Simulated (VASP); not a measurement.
Write the native input for VASP 6.6.1 that does the following.

- Task: single point
- Functional: r2SCAN
- Potentials or basis: VASP PAW PBE potentials, release 64 (Al, O)
- Cutoff: 520 eV
- k mesh: 12 × 12 × 4
- Occupations: gaussian, width 0.05 eV
- Spin: no spin polarisation
- Dipole correction: no
- Further INCAR settings: ALGO = Normal; EDIFF = 1e-06; NBANDS = 20

The system is Al2O3.

```
Al O
1.0
     2.71425    0.00000    0.00000
    -1.35713    2.35061    0.00000
     0.00000    0.00000   10.54347
Al O
2 3
Direct
  0.00000 0.00000 0.14999
  0.00000 0.00000 0.85001
  0.33333 0.66667 0.22232
  0.66667 0.33333 0.00000
  0.33333 0.66667 0.77768
```

This cell differs from its parent crystal: ratio of the length along z to the lengths across it x 1.2, volume and fractional coordinates fixed.

The input as run:

POSCAR

```
Al2O3
1.0
    2.7142536954      0.0000000000      0.0000000000
   -1.3571268477      2.3506126525      0.0000000000
    0.0000000000      0.0000000000     10.5434668076
Al O
2 3
Direct
    0.0000000000      0.0000000000      0.1499923300
    0.0000000000      0.0000000000      0.8500076700
    0.3333333333      0.6666666667      0.2223169200
    0.6666666667      0.3333333333      0.0000000000
    0.3333333333      0.6666666667      0.7776830800
```

INCAR.step1

```
SYSTEM = Al2O3
ALGO = Normal
EDIFF = 1E-4
ENCUT = 520
GGA = PE
ISMEAR = 0
LASPH = .TRUE.
LCHARG = .FALSE.
LREAL = .FALSE.
LWAVE = .TRUE.
NBANDS = 20
NELM = 100
PREC = Accurate
SIGMA = 0.05
```

INCAR.step2

```
SYSTEM = Al2O3
ALGO = Normal
EDIFF = 1E-6
ENCUT = 520
ISIF = 2
ISMEAR = 0
ISTART = 1
LASPH = .TRUE.
LCHARG = .FALSE.
LMIXTAU = .TRUE.
LREAL = .FALSE.
LWAVE = .FALSE.
METAGGA = R2SCAN
NBANDS = 20
NELM = 100
PREC = Accurate
SIGMA = 0.05
```

KPOINTS

```
k-points
0
G
  12 12 4
  0 0 0
```

Potentials or basis: VASP PAW PBE potentials, release 64 (Al, O).

Launch:

```bash
$ cat potpaw_PBE.64/Al/POTCAR potpaw_PBE.64/O/POTCAR > POTCAR
$ cp INCAR.step1 INCAR
$ mpirun -np 1 vasp_std > vasp.out
$ cp INCAR.step2 INCAR
$ mpirun -np 1 vasp_std > vasp.out
```

It gave:

```
Pressure               : 6.1 GPa
Largest force          : 2.306 eV/Å
Band gap on the k mesh : 5.14 eV
```

Caveat: the stress differs along the axes, from -27 to 23 GPa; the PAW data sets were made with another functional, which shifts forces and pressure a little.

It took 9.8 min on 1 thread of Intel Xeon 8259CL, with other jobs on the host, peak memory 0.21 GiB.
